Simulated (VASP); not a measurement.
# MgH2 (Fm-3m) in VASP: a series of runs

Aim: see how the results for MgH2 move with the level of theory and the settings. Levels: PBEsol, r2SCAN+rVV10. Tasks: relaxation of cell and atoms, single point.

All numbers are computed with VASP 6.6.1; they aren't measurements. Logs are shortened: lines on timing, memory, paths and dates and some standing lists are left out, and cuts for length are marked.

## 1. The cell of the first run

The structure is cubic, space group Fm-3m (No. 225). The conventional cell has a = 4.932 Å, b = 4.932 Å, c = 4.932 Å, α = 90.00°, β = 90.00°, γ = 90.00°. Mg (site symmetry m-3m) has 8 H at 2.14 Å within 2.8 Å. H (site symmetry -43m) has 4 Mg at 2.14 Å and 6 H at 2.47 Å within 2.8 Å.

## 2. Relaxation of cell and atoms, PBEsol

Contents of INCAR:

```
SYSTEM = MgH2
ALGO     = Normal         ! electronic algorithm
EDIFF    = 1E-7           ! SCF threshold, eV
EDIFFG   = -0.01          ! ionic threshold
ENCUT    = 600            ! plane-wave cutoff, eV
GGA      = PS             ! functional
GGA_COMPAT= .False.      
IBRION   = 2              ! ionic algorithm
ISIF     = 3              ! what is computed and relaxed
ISMEAR   = -1             ! smearing method
LASPH    = .True.         ! aspherical terms in the spheres
LCHARG   = .False.        ! write CHGCAR
LREAL    = .False.        ! projectors in reciprocal space
LWAVE    = .False.        ! write WAVECAR
NELM     = 120            ! most SCF steps
NELMIN   = 4            
NSW      = 100            ! ionic steps
PREC     = Accurate       ! precision mode
SIGMA    = 0.03           ! smearing width, eV
```

Contents of KPOINTS:

```
k-points
0
Gamma
  8 8 8
  0 0 0
```

Contents of POSCAR:

```
MgH2
1.0
    0.0000000000      2.4658393900      2.4658393900
    2.4658393900      0.0000000000      2.4658393900
    2.4658393900      2.4658393900      0.0000000000
Mg H
1 2
Direct
    0.0000000000      0.0000000000      0.0000000000
    0.7500000000      0.7500000000      0.7500000000
    0.2500000000      0.2500000000      0.2500000000
```

Potentials or basis: VASP PAW PBE potentials, release 64 (Mg, H).

Started as:

```console
$ cat potpaw_PBE.64/Mg/POTCAR potpaw_PBE.64/H/POTCAR > POTCAR
$ mpirun -np 1 vasp_std > vasp.out
```

OUTCAR:

```text
SYSTEM = MgH2
   EDIFF = 1E-7
   EDIFFG = -0.01
   ENCUT = 600
   GGA = PS
   IBRION = 2
   ISIF = 3
   ISMEAR = -1
   LASPH = .True.
   LREAL = .False.
   NELM = 120
   NELMIN = 4
   NSW = 100
   PREC = Accurate

 ion  position               nearest neighbor table
   1  0.000  0.000  0.000-   2 2.14   2 2.14   2 2.14   2 2.14   3 2.14   3 2.14   3 2.14   3 2.14

   2  0.750  0.750  0.750-   1 2.14   1 2.14   1 2.14   1 2.14
   3  0.250  0.250  0.250-   1 2.14   1 2.14   1 2.14   1 2.14

  LATTYP: Found a face centered cubic cell.
 ALAT       =     4.9316787800

  Lattice vectors:

 A1 = (   0.0000000000,   2.4658393900,   2.4658393900)
 A2 = (   2.4658393900,   0.0000000000,   2.4658393900)
 A3 = (   2.4658393900,   2.4658393900,   0.0000000000)

Analysis of symmetry for initial positions (statically):
=====================================================================
 Subroutine PRICEL returns:
 Original cell was already a primitive cell.

 Routine SETGRP: Setting up the symmetry group for a
 face centered cubic supercell.

 Subroutine GETGRP returns: Found 48 space group operations
 (whereof 48 operations were pure point group operations)
 out of a pool of 48 trial point group operations.

The static configuration has the point symmetry O_h .

Analysis of symmetry for dynamics (positions and initial velocities):
=====================================================================
 Subroutine PRICEL returns:
 Original cell was already a primitive cell.

 Routine SETGRP: Setting up the symmetry group for a
 face centered cubic supercell.

 Subroutine GETGRP returns: Found 48 space group operations
 (whereof 48 operations were pure point group operations)
 out of a pool of 48 trial point group operations.

The dynamic configuration has the point symmetry O_h .

 Subroutine INISYM returns: Found 48 space group operations
 (whereof 48 operations are pure point group operations),
 and found     1 'primitive' translations

----------------------------------------------------------------------------------------

                                     Primitive cell

  volume of cell :      29.9864

  direct lattice vectors                    reciprocal lattice vectors
     0.000000000  2.465839390  2.465839390    -0.202770708  0.202770708  0.202770708
     2.465839390  0.000000000  2.465839390     0.202770708 -0.202770708  0.202770708
     2.465839390  2.465839390  0.000000000     0.202770708  0.202770708 -0.202770708

[... 97 lines left out ...]
   NUPDOWN=      -1.0000    fix difference up-down
   EMIN   =  10.00;   EMAX   =-10.00  energy-range for DOS
   EFERMI =   0.00;   METHOD = LEGACY
   ISMEAR =    -1;   SIGMA  =   0.03  broadening in eV -4-tet -1-fermi 0-gaus
   EFERMI_NEDOS =   21; number of points for ismear=-14 and -15
   IALGO  =     38    algorithm
   IMIX   =      4    mixing-type and parameters
     AMIX     =   0.40;   BMIX     =  1.00
     AMIX_MAG =   1.60;   BMIX_MAG =  1.00
  volume/ion in A,a.u.               =      10.00        67.45
  Fermi-wavevector in a.u.,A,eV,Ry     =   0.836476  1.580710  9.519884  0.699692
  Thomas-Fermi vector in A             =   1.950206
   LORBIT       =      0    0 simple, 1 ext, 2 COOP (PROOUT), +10 PAW based schemes
   GGA     = PS    functional components
   LHFCALC =     F    Hartree Fock is set to
   AEXX    =    0.0000 exact exchange contribution
   IVDW    =     0    specifies the selected vdW correction
   LEPSILON=     F    determine dielectric tensor
   LRPA    =     F    only Hartree local field effects (RPA)
 conjugate gradient relaxation of ions
 non-spin polarized calculation
  energy-cutoff  :      600.00
  volume of cell :       29.99
 maximum number of plane-waves:      1012
   NGX = 13   NGY = 13   NGZ = 13

--------------------------------------- Ionic step        1  -------------------------------------------

 number of electron       4.0000000 magnetization

 Free energy of the ion-electron system (eV)
  ---------------------------------------------------
  ext. energy  EPLUGINS =         0.00000000
  ---------------------------------------------------
  free energy    TOTEN  =        -8.52182199 eV

  energy without entropy =       -8.52163870  energy(sigma->0) =       -8.52173035

------------------------ aborting loop because EDIFF is reached ----------------------------------------

  FORCE on cell =-STRESS in cart. coord.  units (eV):
  Direction    XX          YY          ZZ          XY          YZ          ZX
  --------------------------------------------------------------------------------------
  -------------------------------------------------------------------------------------
  Total       -1.2172213     -1.2172213     -1.2172213     -0.0000000     -0.0000000      0.0000000
  in kB      -65.0362906    -65.0362906    -65.0362906     -0.0000000     -0.0000000      0.0000000
  external PRESSURE =     -65.0362906 kB  Pullay stress =       0.0000000 kB
[... 98 lines left out ...]
--------------------------------------- Ionic step        4  -------------------------------------------

 number of electron       3.9999999 magnetization

 Free energy of the ion-electron system (eV)
  ---------------------------------------------------
  ext. energy  EPLUGINS =         0.00000000
  ---------------------------------------------------
  free energy    TOTEN  =        -8.60480746 eV

  energy without entropy =       -8.60473063  energy(sigma->0) =       -8.60476904

 E-fermi :   3.1008     XC(G=0):  -9.2099

 val. band max:        2.9345057486   @ k =  -0.3750   0.5000   0.1250
 cond. band min:       3.2902607049   @ k =   0.5000   0.3750   0.0000
 fundamental gap:      0.3557549564
 Fermi energy:         3.1008076858

 k-point     1 :       0.0000    0.0000    0.0000
  band No.  band energies     occupation
      1      -7.1186      2.00000
      2       4.1761      0.00000
      3      12.3831      0.00000
      4      12.3831      0.00000
      5      12.3831      0.00000
      6      15.0649      0.00000
[... 199 lines left out ...]
 k-point    24 :      -0.3750    0.2500    0.1250
  band No.  band energies     occupation
      1      -2.1915      2.00000
      2      -2.1627      2.00000
      3       6.0749      0.00000
      4       6.7299      0.00000
      5      12.0605      0.00000
      6      12.0884      0.00000

 [... further k-points ...]

------------------------ aborting loop because EDIFF is reached ----------------------------------------

  FORCE on cell =-STRESS in cart. coord.  units (eV):
  Direction    XX          YY          ZZ          XY          YZ          ZX
  --------------------------------------------------------------------------------------
  -------------------------------------------------------------------------------------
  Total        0.0074357      0.0074357      0.0074357     -0.0000000     -0.0000000      0.0000000
  in kB        0.4536193      0.4536193      0.4536193     -0.0000000     -0.0000000      0.0000000
  external PRESSURE =       0.4536193 kB  Pullay stress =       0.0000000 kB
[... 18 lines left out ...]
  FREE ENERGIE OF THE ION-ELECTRON SYSTEM (eV)
  ---------------------------------------------------
  free  energy   TOTEN  =        -8.6048074636 eV

  energy  without entropy=       -8.6047306256  energy(sigma->0) =       -8.60476904

 reached required accuracy - stopping structural energy minimisation
```

OSZICAR:

```text
N       E                     dE             d eps       ncg     rms          rms(c)
DAV:   1    -0.211666685087E+01   -0.21167E+01   -0.16917E+03   366   0.535E+02
DAV:   2    -0.895872320188E+01   -0.68421E+01   -0.62826E+01   426   0.526E+01
DAV:   3    -0.913494826985E+01   -0.17623E+00   -0.17621E+00   456   0.106E+01
DAV:   4    -0.913520559380E+01   -0.25732E-03   -0.25732E-03   462   0.399E-01
[... 24 lines left out ...]
       N       E                     dE             d eps       ncg     rms          rms(c)
DAV:   1    -0.860483083159E+01   -0.55907E-03   -0.40567E-03   390   0.647E-01    0.417E-02
DAV:   2    -0.860481336554E+01    0.17466E-04   -0.20529E-05   420   0.348E-02    0.231E-02
DAV:   3    -0.860480746096E+01    0.59046E-05   -0.19097E-05   402   0.235E-02    0.194E-03
DAV:   4    -0.860480746364E+01   -0.26801E-08   -0.47550E-07   378   0.519E-03
   4 F= -.86048075E+01 E0= -.86047690E+01  d E =-.829855E-01
```

It took 21 s on 1 thread of Intel Xeon 8481C, shared host; peak memory 0.16 GiB.

What came out:

* Free energy: -8.6048 eV
* Relaxed volume: 8.75 Å³/atom
* Relaxed cell: a = 3.336 Å, b = 3.336 Å, c = 3.336 Å, α = 60.00°, β = 60.00°, γ = 60.00°
* Space group after relaxing (to 0.1 Å): Fm-3m (No. 225)
* Energy gained by relaxing: 27.7 meV/atom
* Ionic steps: 4
* Pressure after relaxing: 0.0 GPa
* Band gap on the k mesh: zero (bands 2 and 3 overlap by 1.65 eV)

The path:
```
step  energy change (eV)  largest force (eV/Å)  pressure (GPa)  volume (Å³)
   1              0.0000                0.0000           -6.50        29.99
   2             -0.0571                0.0000           -3.97        28.26
   3             -0.0824                0.0000           -0.63        26.55
   4             -0.0830                0.0000            0.05        26.26
```

Final structure:
```yaml
crystal:
  lattice:
    - [0.00000, 2.35923, 2.35923]
    - [2.35923, 0.00000, 2.35923]
    - [2.35923, 2.35923, 0.00000]
  atoms:
    - { symbol: Mg, position: [0.00000, 0.00000, 0.00000] }
    - { symbol: H, position: [0.75000, 0.75000, 0.75000] }
    - { symbol: H, position: [0.25000, 0.25000, 0.25000] }
```

Levels at points of the mesh, in eV from the Fermi level:
```csv
k point,band 1,band 2,band 3,band 4,band 5
"(0.00, 0.00, 0.00)",-10.22,1.08,9.28,9.28,9.28
"(0.50, 0.00, 0.00)",-5.84,-5.78,6.75,7.46,9.17
"(0.50, 0.50, 0.00)",-5.83,-2.35,-0.57,4.62,4.62
```

Caveat: the PAW data sets were made with another functional, which shifts forces and pressure a little.

## 3. Single point, r2SCAN+rVV10

This run uses another cell than the first one, of 8.77 Å³/atom.

Contents of POSCAR:

```
MgH2
1.0
    0.0000000000      2.3602475871      2.3602475871
    2.3602475871      0.0000000000      2.3602475871
    2.3602475871      2.3602475871      0.0000000000
Mg H
1 2
Direct
    0.0000000000      0.0000000000      0.0000000000
    0.7500000000      0.7500000000      0.7500000000
    0.2500000000      0.2500000000      0.2500000000
```

Contents of INCAR.step1:

```
SYSTEM = MgH2
PREC = Accurate
ENCUT = 660
ISMEAR = -1
SIGMA = 0.03
LREAL = .FALSE.
LASPH = .TRUE.
NELM = 120
NBANDS = 9
GGA = PE
ALGO = Normal
EDIFF = 1E-5
LWAVE = .TRUE.
LCHARG = .FALSE.
GGA_COMPAT = .FALSE.
```

Contents of INCAR.step2:

```
SYSTEM = MgH2
PREC = Accurate
ENCUT = 660
EDIFF = 1E-6
ISMEAR = -1
SIGMA = 0.03
LREAL = .FALSE.
LASPH = .TRUE.
NELM = 120
ALGO = Normal
ISIF = 2
LWAVE = .FALSE.
LCHARG = .FALSE.
METAGGA = R2SCAN
LMIXTAU = .TRUE.
LUSE_VDW = .TRUE.
IVDW_NL = 2
BPARAM = 11.95
CPARAM = 0.0093
NBANDS = 9
ISTART = 1
GGA_COMPAT = .FALSE.
```

Contents of KPOINTS:

```
regular mesh
0
G
  10 10 10
  0 0 0
```

Potentials or basis: VASP PAW PBE potentials, release 64 (Mg, H).

Started as:

```console
$ cat potpaw_PBE.64/Mg/POTCAR potpaw_PBE.64/H/POTCAR > POTCAR
$ cp INCAR.step1 INCAR
$ mpirun -np 1 vasp_std > vasp.out
$ cp INCAR.step2 INCAR
$ mpirun -np 1 vasp_std > vasp.out
```

Wall time 71 s (1 thread of Intel Xeon 8481C, shared host); peak memory 0.27 GiB.

The run converged. Its results:

```yaml
Free_energy: -11.3662 eV
Pressure: -0.6 GPa
Band_gap_on_the_k_mesh: zero (bands 2 and 3 overlap by 0.99 eV)
```

Levels at points of the mesh, in eV from the Fermi level:
```csv
k point,band 1,band 2,band 3,band 4,band 5,band 6
"(0.00, 0.00, 0.00)",-10.80,0.64,9.57,9.57,9.57,12.85
"(0.50, 0.00, 0.00)",-6.32,-6.26,7.05,7.93,9.35,9.35
"(0.50, 0.50, 0.00)",-6.42,-2.89,-0.36,4.88,4.88,8.67
```

Caveat: the PAW data sets were made with another functional, which shifts forces and pressure a little.

## 4. Single point, PBEsol

This run uses another cell than the first one, of 8.79 Å³/atom.

Contents of INCAR:

```
PREC = Accurate ; ENCUT = 600
EDIFF = 1E-6 ; ISMEAR = -1
SIGMA = 0.03 ; LREAL = F
LASPH = T ; NELM = 120
ALGO = Normal ; ISIF = 2
LWAVE = F ; LCHARG = F
GGA = PS ; NBANDS = 9
GGA_COMPAT = F
```

Contents of KPOINTS:

```
regular mesh
0
Gamma
  8 8 8
```

Contents of POSCAR:

```
MgH2
1.0
    0.0000000000      2.3621675613      2.3621675613
    2.3621675613      0.0000000000      2.3621675613
    2.3621675613      2.3621675613      0.0000000000
Mg H
1 2
Direct
    0.0000000000      0.0000000000      0.0000000000
    0.7500000000      0.7500000000      0.7500000000
    0.2500000000      0.2500000000      0.2500000000
```

Started as:

```console
$ cat potpaw_PBE.64/Mg/POTCAR potpaw_PBE.64/H/POTCAR > POTCAR
$ mpirun -np 1 vasp_std > vasp.out
```

Wall time 11 s (1 thread of Intel Xeon 8481C, shared host); peak memory 0.16 GiB.

Results (log left out):

* Free energy: -8.6042 eV
* Pressure: -0.2 GPa
* Band gap on the k mesh: zero (bands 2 and 3 overlap by 1.64 eV)

Levels at points of the mesh, in eV from the Fermi level:
```
           k point  band 1  band 2  band 3  band 4  band 5  band 6  band 7
(0.00, 0.00, 0.00)  -10.20    1.07    9.27    9.27    9.27   11.93   11.93
(0.50, 0.00, 0.00)   -5.83   -5.76    6.73    7.43    8.92    8.92    9.14
(0.50, 0.50, 0.00)   -5.82   -2.35   -0.57    4.61    4.61    7.88   17.06
```

Caveat: the PAW data sets were made with another functional, which shifts forces and pressure a little.

## 5. Single point, r2SCAN+rVV10

This run uses another cell than the first one, of 8.77 Å³/atom.

Contents of POSCAR:

```
MgH2
1.0
    0.0000000000      2.3602475871      2.3602475871
    2.3602475871      0.0000000000      2.3602475871
    2.3602475871      2.3602475871      0.0000000000
Mg H
1 2
Direct
    0.0000000000      0.0000000000      0.0000000000
    0.7500000000      0.7500000000      0.7500000000
    0.2500000000      0.2500000000      0.2500000000
```

Contents of INCAR.step1:

```
PREC = Accurate
ENCUT = 660
ISMEAR = -1
SIGMA = 0.03
LREAL = False
LASPH = True
NELM = 120
NBANDS = 9
GGA = PE
ALGO = Normal
EDIFF = 1E-5
LWAVE = True
LCHARG = False
GGA_COMPAT = False
```

Contents of INCAR.step2:

```
PREC = Accurate
ENCUT = 660
EDIFF = 1E-6
ISMEAR = -1
SIGMA = 0.03
LREAL = False
LASPH = True
NELM = 120
ALGO = Normal
ISIF = 2
LWAVE = False
LCHARG = False
METAGGA = R2SCAN
LMIXTAU = True
LUSE_VDW = True
IVDW_NL = 2
BPARAM = 11.95
CPARAM = 0.0093
NBANDS = 9
ISTART = 1
GGA_COMPAT = False
```

KPOINTS is that of step 4.

Started as:

```console
$ cat potpaw_PBE.64/Mg/POTCAR potpaw_PBE.64/H/POTCAR > POTCAR
$ cp INCAR.step1 INCAR
$ mpirun -np 1 vasp_std > vasp.out
$ cp INCAR.step2 INCAR
$ mpirun -np 1 vasp_std > vasp.out
```

It took 71 s on 1 thread of Intel Xeon 8481C, shared host; peak memory 0.27 GiB.

Results (log left out):

| Property | Result |
| --- | --- |
| Free energy | -11.3631 eV |
| Pressure | -0.4 GPa |
| Band gap on the k mesh | zero (bands 2 and 3 overlap by 1.01 eV) |

Levels at points of the mesh, in eV from the Fermi level:
```tsv
k point	band 1	band 2	band 3	band 4	band 5	band 6
(0.00, 0.00, 0.00)	-10.77	0.67	9.59	9.59	9.59	12.86
(0.50, 0.00, 0.00)	-6.29	-6.23	7.07	7.96	9.38	9.38
(0.50, 0.50, 0.00)	-6.39	-2.85	-0.34	4.91	4.91	8.68
```

Caveat: the PAW data sets were made with another functional, which shifts forces and pressure a little.

## 6. The runs side by side

```csv
task,level,cell,k mesh,cutoff (eV),gap on the mesh (eV),pressure (GPa)
relaxation of cell and atoms,PBEsol,"relaxed from a = 3.487 Å, angles 60.0°, 3 atoms",8 × 8 × 8,600,none,0.0
single point,r2SCAN+rVV10,"a = 3.338 Å, angles 60.0°, 3 atoms",10 × 10 × 10,660,none,-0.6
single point,PBEsol,"a = 3.341 Å, angles 60.0°, 3 atoms",8 × 8 × 8,600,none,-0.2
single point,r2SCAN+rVV10,"a = 3.338 Å, angles 60.0°, 3 atoms",8 × 8 × 8,660,none,-0.4
```

Alike in all rows: potentials or basis VASP PAW PBE potentials, release 64 (Mg, H); no spin polarisation; smearing fermi-dirac 0.03 eV.

Caveats: the PAW data sets were made with another functional, which shifts forces and pressure a little.

Total energies depend on the potentials used, so only differences within one code and one set of settings carry meaning.

The gap in the log of VASP goes by the Fermi energy; the results here count the filled bands.